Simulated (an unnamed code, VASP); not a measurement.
Bi2Te2Se: VASP beside the unnamed code

INCAR

```
ALGO = Normal ; EDIFF = 1E-6
ENCUT = 400 ; GGA = PE
GGA_COMPAT = F ; ISIF = 2
ISMEAR = 0 ; LASPH = T
LCHARG = T ; LELF = T
LREAL = F ; LVHAR = T
LWAVE = F ; NBANDS = 32
NELM = 120 ; NELMDL = -8
PREC = Accurate ; SIGMA = 0.05
```

File KPOINTS:

```
k-points
0
Gamma
  18 18 1
```

The input POSCAR:

```
Bi2Te2Se
1.0
    4.3219375200      0.0000000000      0.0000000000
   -2.1609687600      3.7429076900      0.0000000000
    0.0000000000      0.0000000000     20.2239031300
Bi Te Se
2 2 1
Direct
    0.6666666700      0.3333333300      0.4083160100
    0.3333333300      0.6666666700      0.5916839900
    0.3333333300      0.6666666700      0.3214018600
    0.6666666700      0.3333333300      0.6785981400
    0.0000000000      0.0000000000      0.5000000000
```

Input for the unnamed code:

```yaml
crystal:
  lattice:
    - [4.32193752, 0.0, 0.0]
    - [-2.16096876, 3.74290769, 0.0]
    - [0.0, 0.0, 20.22390313]
  atoms:
    - { symbol: Bi, position: [0.66666667, 0.33333333, 0.40831601] }
    - { symbol: Bi, position: [0.33333333, 0.66666667, 0.59168399] }
    - { symbol: Te, position: [0.33333333, 0.66666667, 0.32140186] }
    - { symbol: Te, position: [0.66666667, 0.33333333, 0.67859814] }
    - { symbol: Se, position: [0.0, 0.0, 0.5] }
basis:
  ecutwfc: 420
kpoints:
  mp_grid: { grid: [18, 18, 1] }
hamiltonian:
  xc: pbe
scf:
  occupations: { method: gaussian, width: 0.05 }
output:
  forces: true
  eigenvalues: true
  eigenstates:
    nscf_kmesh: { grid: [54, 54, 1] }
    top_band: c6
    de_dk: true
    localisation: true
checkpoint:
  write: ck
  compress: false
  write_wavefunctions: false
  write_every: 100000
```

Alike in both runs: task single point; functional PBE; k mesh 18 × 18 × 1; occupations gaussian, width 0.05 eV; no spin polarisation.

|  | VASP | unnamed code |
| --- | --- | --- |
| version | VASP 6.6.1 | unnamed code |
| potentials or method | VASP PAW PBE potentials, release 64 (Bi_d, Te, Se), cutoff 400 eV | scalar-relativistic, plane waves, PAW |
| valence electrons in the cell | 48 | 78 |

```tsv
	VASP	unnamed code	unnamed code less VASP
gap on the k mesh at the Fermi level (eV)	0.85	0.86	+0.011
rms of the force components (eV/Å)	0.043	0.039	-0.0045
```

Atom by atom the forces differ by 0.006 eV/Å (rms over components). VASP's potentials hold 48 valence electrons a cell and the unnamed code's 78, so a difference there can come from the potentials and not from the codes.

Neither program's run includes spin-orbit coupling.

Run times:

|  | VASP | unnamed code |
| --- | --- | --- |
| wall time | not given | 51 s |
| run on | 1 core | 2 threads |
| processor | Intel Xeon 6975P-C | AMD EPYC 9R45 (Zen 5) |
| launch command | `mpirun -np 1 vasp_std > vasp.out` | `dft run input.yaml --threads 2 --pin off --max-ram 5120MiB --backend cpu --events-out ev --progress --plain --runs-dir out` |

Each run was timed once on a shared host, so it is rough. A run may also have computed things that aren't shown. The unnamed code was a development build. These times show the scale of the cost.
